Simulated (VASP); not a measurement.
Runs of VASP 6.6.1 on MgO. The structure is that of space group Fm-3m (No. 225), or close to it. The cells are those of the table. 

```tsv
cell	k mesh	smearing	gap on the mesh (eV)	pressure (GPa)
a = 3.008 Å, angles 60.0°, 2 atoms	12 × 12 × 12	gaussian 0.01 eV	4.45	-1.0
a = 2.946 Å, angles 60.0°, 2 atoms	10 × 10 × 10	gaussian 0.02 eV	(b)	9.5
a = 2.977 Å, angles 60.0°, 2 atoms	10 × 10 × 10	gaussian 0.02 eV	4.74	3.9
a = 2.915 Å, angles 60.0°, 2 atoms	10 × 10 × 10	gaussian 0.02 eV	(c)	16.1
a = 3.095 Å, angles 60.0°, 2 atoms	10 × 10 × 10	gaussian 0.02 eV	3.68	-11.7
a = 3.067 Å, angles 60.0°, 2 atoms	10 × 10 × 10	gaussian 0.02 eV	(a)	-8.7
```

Alike in all rows: task single point; level PBE; potentials or basis VASP PAW PBE potentials, release 64 (Mg, O); no spin polarisation; cutoff (eV) 600.

**Question.** Estimate the missing entries.

**Answer.** (a) 3.92; (b) 5.05; (c) 5.38.

Caveats: the cell stands under pressure (at least some runs); the cell stands under tension (at least some runs).

A k mesh can miss the band edges.

Cost: 6 timed runs behind this (PBE single point; inputs of 2 atoms) took 4.9 to 14 s of wall time each (median 9.4 s), on one MPI rank of Intel Xeon (Emerald Rapids) or Intel Xeon 8481C. Launch command: `mpirun -np 1 vasp_std > vasp.out`. The hosts were shared, so the times are rough.
